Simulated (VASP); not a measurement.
Set up this calculation in VASP 6.6.1, as the native input.

```yaml
Task: single point
Functional: PBEsol
Potentials_or_basis: VASP PAW PBE potentials, release 64 (Ti_sv)
Cutoff: 500 eV
k_mesh: 5 × 5 × 5
Occupations: methfessel-paxton, width 0.1 eV
Spin: no spin polarisation
Dipole_correction: no
Further_INCAR_settings: ALGO = Normal; EDIFF = 1e-06; NBANDS = 19
```

The structure of Ti lies in POSCAR:

```
Ti
1.0
    0.0000000000      2.5950245860      2.5950245860
    2.5950245860      0.0000000000      2.5950245860
    2.5950245860      2.5950245860      0.0000000000
Ti
2
Direct
    0.0000000000      0.0000000000      0.0000000000
    0.2500000000      0.2500000000      0.2500000000
```

This isn't the form of Ti at room conditions, which is hcp.

One way to write it, as run:

INCAR

```
  ALGO = Normal
  EDIFF = 1E-6
  ENCUT = 500
  GGA = PS
  GGA_COMPAT = F
  ISIF = 2
  ISMEAR = 1
  LASPH = T
  LCHARG = F
  LREAL = F
  LWAVE = F
  NBANDS = 19
  NELM = 120
  PREC = Accurate
  SIGMA = 0.1
```

KPOINTS

```
k-points
0
Gamma
  5 5 5
```

Potentials or basis: VASP PAW PBE potentials, release 64 (Ti_sv).

The run is started by

```sh
$ cat potpaw_PBE.64/Ti_sv/POTCAR > POTCAR
$ mpirun -np 1 vasp_std > vasp.out
```

It gave:

The pressure is 5.7 GPa and the band gap on the k mesh is zero (bands 12 and 13 overlap by 0.53 eV).

Caveat: the k points lie up to 0.42 Å⁻¹ apart, too coarse for converged energies and pressures of a metal; the PAW data sets were made with another functional, which shifts forces and pressure a little.

Run time: 7.7 s on 1 thread of Intel Xeon 8481C (shared host), peak memory 0.15 GiB.
